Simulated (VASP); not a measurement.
Write the native input for VASP 6.6.1 that does the following.

| Property | Result |
| --- | --- |
| Task | single point |
| Functional | PBEsol |
| Potentials or basis | VASP PAW PBE potentials, release 64 (Bi_d, Te) |
| Cutoff | 520 eV |
| k mesh | 14 × 14 × 14 |
| Occupations | gaussian, width 0.15 eV |
| Spin | no spin polarisation |
| Dipole correction | no |
| Further INCAR settings | ALGO = Normal; EDIFF = 1e-06; NBANDS = 18 |

The structure of BiTe lies in POSCAR:

```
BiTe
1.0
    0.0000000000      3.2350000000      3.2350000000
    3.2350000000      0.0000000000      3.2350000000
    3.2350000000      3.2350000000      0.0000000000
Bi Te
1 1
Direct
    0.0000000000      0.0000000000      0.0000000000
    0.5115919629      0.4884080371      0.5115919629
```

This cell differs from its parent crystal: all Te atoms moved +0.075 Å, as atom 2 along Cartesian [0 1 0].

These files were run (other wordings do the same):

INCAR

```
PREC = Accurate ; ENCUT = 520
EDIFF = 1E-6 ; ISMEAR = 0
SIGMA = 0.15 ; LREAL = F
LASPH = T ; NELM = 100
ALGO = Normal ; ISIF = 2
LWAVE = F ; LCHARG = F
GGA = PS ; NBANDS = 18
```

KPOINTS

```
regular mesh
0
Gamma
  14 14 14
```

Potentials or basis: VASP PAW PBE potentials, release 64 (Bi_d, Te).

Command:

```console
$ cat potpaw_PBE.64/Bi_d/POTCAR potpaw_PBE.64/Te/POTCAR > POTCAR
$ mpirun -np 1 vasp_std > vasp.out
```

It gave:

| Property | Result |
| --- | --- |
| Pressure | -1.6 GPa |
| Largest force | 0.173 eV/Å |
| Band gap on the k mesh | zero (an odd number of electrons rules out a gap without spin polarisation) |

Caveat: the cell differs from its parent crystal (all Te atoms moved +0.075 Å, as atom 2 along Cartesian [0 1 0]); the PAW data sets were made with another functional, which shifts forces and pressure a little; spin-orbit coupling is left out, which moves the levels of the heavy elements; an odd number of electrons without spin polarisation forces a metal; a magnetic or distorted state may lie lower.

It took 79 s on 1 thread of Intel(R) Xeon(R) 6975P-C (Granite Rapids) (shared host), peak memory 0.43 GiB.
